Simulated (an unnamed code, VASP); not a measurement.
One calculation of CaF2, two programs

INCAR

```
PREC = Accurate ; ENCUT = 600
EDIFF = 1E-6 ; ISMEAR = 0
SIGMA = 0.05 ; LREAL = False
LASPH = True ; NELM = 120
ALGO = Normal ; ISIF = 2
LWAVE = False ; LCHARG = False
GGA = PE ; NBANDS = 19
GGA_COMPAT = False
```

The input KPOINTS:

```
regular mesh
0
Gamma
  8 8 8
```

The input POSCAR:

```
CaF2
1.0
    0.0000000000      2.7312500000      2.8405000000
    2.7312500000      0.0000000000      2.8405000000
    2.7312500000      2.7312500000      0.0000000000
Ca F
1 2
Direct
    0.0000000000      0.0000000000      0.0000000000
    0.2500000000      0.2500000000      0.2500000000
    0.7500000000      0.7500000000      0.7500000000
```

Input for the unnamed code:

```yaml
crystal:
  lattice:
    - [0.0, 2.73125, 2.8405]
    - [2.73125, 0.0, 2.8405]
    - [2.73125, 2.73125, 0.0]
  atoms:
    - { symbol: Ca, position: [0.0, 0.0, 0.0] }
    - { symbol: F, position: [0.25, 0.25, 0.25] }
    - { symbol: F, position: [0.75, 0.75, 0.75] }
basis:
  ecutwfc: 420
kpoints:
  mp_grid: { grid: [8, 8, 8] }
hamiltonian:
  xc: pbe
scf:
  occupations: { method: gaussian, width: 0.05 }
output:
  forces: true
  stress: true
  eigenvalues: true
```

Change from the starting cell: strain +0.000 along x and y, +0.040 along z, atoms carried along.

Alike in both runs: task single point; functional PBE; k mesh 8 × 8 × 8; occupations gaussian, width 0.05 eV; no spin polarisation.

|  | VASP | unnamed code |
| --- | --- | --- |
| version | VASP 6.6.1 | unnamed code |
| potentials or method | VASP PAW PBE potentials, release 64 (Ca_sv, F), cutoff 600 eV | scalar-relativistic, plane waves, PAW |
| valence electrons in the cell | 24 | 24 |

The unnamed code gave:

| Item | Value |
| --- | --- |
| gap on the k mesh at the Fermi level (eV) | 6.96 |
| least direct gap on the mesh (eV) | 7.20 |
| pressure (GPa) | -1.0 |
| traceless stress, the component that is largest in VASP (GPa) | -2.99 |

Q: What did VASP give for the same quantities?

A: gap on the k mesh at the Fermi level (eV): 6.94; least direct gap on the mesh (eV): 7.18; pressure (GPa): -0.8; traceless stress, the component that is largest in VASP (GPa): -2.96.

With one functional, cell and mesh, what is left measures potentials, basis and numerics.

Cost of the runs:

|  | unnamed code | VASP |
| --- | --- | --- |
| wall time | 3.5 s | not given |
| run on | 1 thread | 1 core |
| processor | not recorded | Intel Xeon 6455B |
| launch command | `dft run input.yaml --threads 1 --pin off --max-ram 1228MiB --backend cpu --events-out ev --progress --plain --runs-dir out` | `mpirun -np 1 vasp_std > vasp.out` |

Each time is that of a single run on a host shared with other jobs, which can slow it. A run may also have computed things that aren't shown. The unnamed code was a development build.
